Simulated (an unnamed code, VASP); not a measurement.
# Two plane-wave programs on Ta2N

Contents of INCAR:

```
SYSTEM = Ta2N
PREC     = Accurate       ! precision mode
ENCUT    = 520            ! plane-wave cutoff, eV
EDIFF    = 1E-7           ! SCF threshold, eV
ISMEAR   = 0              ! smearing method
SIGMA    = 0.15           ! smearing width, eV
LREAL    = .False.        ! projectors in reciprocal space
LASPH    = .True.         ! aspherical terms in the spheres
NELM     = 80             ! most SCF steps
ALGO     = Normal         ! electronic algorithm
ISIF     = 2              ! what is computed and relaxed
LWAVE    = .False.        ! write WAVECAR
LCHARG   = .False.        ! write CHGCAR
GGA      = CA             ! functional
NBANDS   = 50             ! bands
```

Contents of KPOINTS:

```
regular mesh
0
Gamma
  9 9 8
  0 0 0
```

Contents of POSCAR:

```
Ta2N
1.0
    5.1282710815      0.0000000000      0.0000000000
   -2.5641355407      4.4412130340      0.0000000000
    0.0000000000      0.0000000000      5.0769883706
Ta N
6 3
Direct
    0.6669289619      0.6669289619      0.7526041962
    0.0000000000      0.3330710381      0.7526041962
    0.3330710381      0.0000000000      0.7526041962
    0.3330710381      0.3330710381      0.2473958038
    0.0000000000      0.6669289619      0.2473958038
    0.6669289619      0.0000000000      0.2473958038
    0.6666666667      0.3333333333      0.5000000000
    0.3333333333      0.6666666667      0.5000000000
    0.0000000000      0.0000000000      0.0000000000
```

Input for the unnamed code:

```yaml
crystal:
  lattice:
    - [5.1282710815, 0.0, 0.0]
    - [-2.5641355407, 4.441213034, 0.0]
    - [0.0, 0.0, 5.0769883706]
  atoms:
    - { symbol: Ta, position: [0.6669289619, 0.6669289619, 0.7526041962] }
    - { symbol: Ta, position: [0.0, 0.3330710381, 0.7526041962] }
    - { symbol: Ta, position: [0.3330710381, 0.0, 0.7526041962] }
    - { symbol: Ta, position: [0.3330710381, 0.3330710381, 0.2473958038] }
    - { symbol: Ta, position: [0.0, 0.6669289619, 0.2473958038] }
    - { symbol: Ta, position: [0.6669289619, 0.0, 0.2473958038] }
    - { symbol: "N", position: [0.6666666667, 0.3333333333, 0.5] }
    - { symbol: "N", position: [0.3333333333, 0.6666666667, 0.5] }
    - { symbol: "N", position: [0.0, 0.0, 0.0] }
basis:
  ecutwfc: 520.0
kpoints:
  mp_grid: { grid: [9, 9, 8] }
hamiltonian:
  xc: lda
  pseudopotentials: { kind: paw, paw: { folder: soft_1 } }
scf:
  occupations: { method: gaussian, width: 0.15 }
output:
  forces: true
  stress: true
  eigenvalues: true
```

Alike in both runs: task single point; functional LDA; k mesh 9 × 9 × 8; occupations gaussian, width 0.15 eV; no spin polarisation.

|  | VASP | unnamed code |
| --- | --- | --- |
| version | VASP 6.6.1 | unnamed code |
| potentials or method | VASP PAW LDA potentials, release 64 (Ta_pv, N), cutoff 520 eV | scalar-relativistic, plane waves, PAW |
| valence electrons in the cell | 81 | 93 |

The unnamed code gave:

```
gap on the k mesh at the Fermi level (eV)                     : none
pressure (GPa)                                                : 0.1
traceless stress, the component that is largest in VASP (GPa) : -10.38
rms of the force components (eV/Å)                            : 0.053
```

Q: What did VASP give for the same quantities?

A: gap on the k mesh at the Fermi level (eV): none; pressure (GPa): 1.7; traceless stress, the component that is largest in VASP (GPa): -10.36; rms of the force components (eV/Å): 0.058.

LDA's correlation is that of Perdew and Zunger in VASP and of Perdew and Wang (1992) in the unnamed code. Atom by atom the forces differ by 0.008 eV/Å (rms over components). A gap of «none» marks a metal or a gap that the smearing closes. VASP's potentials hold 81 valence electrons a cell and the unnamed code's 93, so a difference there can come from the potentials and not from the codes.

Neither program's run includes spin-orbit coupling.

How long it took:

|  | unnamed code | VASP |
| --- | --- | --- |
| wall time | 7.7 s | not given |
| run on | 4 threads | 1 core |
| processor | AMD EPYC 7R43 (Zen 3) | Intel Xeon Platinum 8488C (Sapphire Rapids) |
| launch command | `dft run input.yaml --threads 4 --pin off --max-ram 8192MiB --backend cpu --events-out ev --progress --plain --runs-dir out` | `mpirun -np 1 vasp_std > vasp.out` |

Each run was timed once on a host shared with other jobs, which can slow it. A run may also have computed things that aren't shown. The unnamed code was a development build. These times show the scale of the cost.
